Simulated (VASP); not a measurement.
A run of VASP 6.6.1 is set up as follows.

Contents of POSCAR:

```
Te2Mo
1.0
    3.5304964801      0.0000000000      0.0000000000
   -1.7652482400      3.0574996398      0.0000000000
    0.0000000000      0.0000000000     30.9977795776
Mo Te
1 2
Direct
    0.0000000000      0.0000000000      0.2903433769
    0.3333333333      0.6666666667      0.3493059998
    0.6666666667      0.3333333333      0.2313807541
```

INCAR.step1

```
ALGO     = Normal         # electronic algorithm
DIPOL    = 0.5 0.5 0.290
EDIFF    = 1E-4           # SCF threshold, eV
ENCUT    = 520            # plane-wave cutoff, eV
GGA      = PE             # functional
IDIPOL   = 3            
ISMEAR   = -1             # smearing method
LASPH    = T              # aspherical terms in the spheres
LCHARG   = F              # write CHGCAR
LDIPOL   = T            
LREAL    = F              # projectors in reciprocal space
LWAVE    = T              # write WAVECAR
NBANDS   = 20             # bands
NELM     = 100            # most SCF steps
PREC     = Accurate       # precision mode
SIGMA    = 0.02           # smearing width, eV
```

File INCAR.step2:

```
ALGO     = Normal         # electronic algorithm
DIPOL    = 0.5 0.5 0.290
EDIFF    = 1E-6           # SCF threshold, eV
ENCUT    = 520            # plane-wave cutoff, eV
IDIPOL   = 3            
ISIF     = 2              # what is computed and relaxed
ISMEAR   = -1             # smearing method
ISTART   = 1            
LASPH    = T              # aspherical terms in the spheres
LCHARG   = F              # write CHGCAR
LDIPOL   = T            
LMIXTAU  = T            
LREAL    = F              # projectors in reciprocal space
LWAVE    = F              # write WAVECAR
METAGGA  = R2SCAN         # meta-GGA
NBANDS   = 20             # bands
NELM     = 100            # most SCF steps
PREC     = Accurate       # precision mode
SIGMA    = 0.02           # smearing width, eV
```

File KPOINTS:

```
k-points
0
Gamma
  12 12 1
```

Potentials or basis: VASP PAW PBE potentials, release 64 (Mo_sv, Te).

Run with:

```console
$ cat potpaw_PBE.64/Mo_sv/POTCAR potpaw_PBE.64/Te/POTCAR > POTCAR
$ cp INCAR.step1 INCAR
$ mpirun -np 1 vasp_std > vasp.out
$ cp INCAR.step2 INCAR
$ mpirun -np 1 vasp_std > vasp.out
```

Predict the largest force.

0.027 eV/Å.

Predict the band gap on the k mesh.

zero (bands 13 and 14 overlap by 0.18 eV).

Forces on the atoms (eV/Å):
```
Mo   0.000  0.000  0.000
Te   0.000  0.000  0.027
Te   0.000  0.000 -0.027
```

Caveat: the PAW data sets were made with another functional, which shifts forces and pressure a little; spin-orbit coupling is left out, which moves the levels of the heavy elements.

Run time: the r2SCAN single point behind this (3 atoms in its input) took 32 min on one MPI rank of Intel Xeon 8259CL. The host was shared with other jobs, which can slow a run.
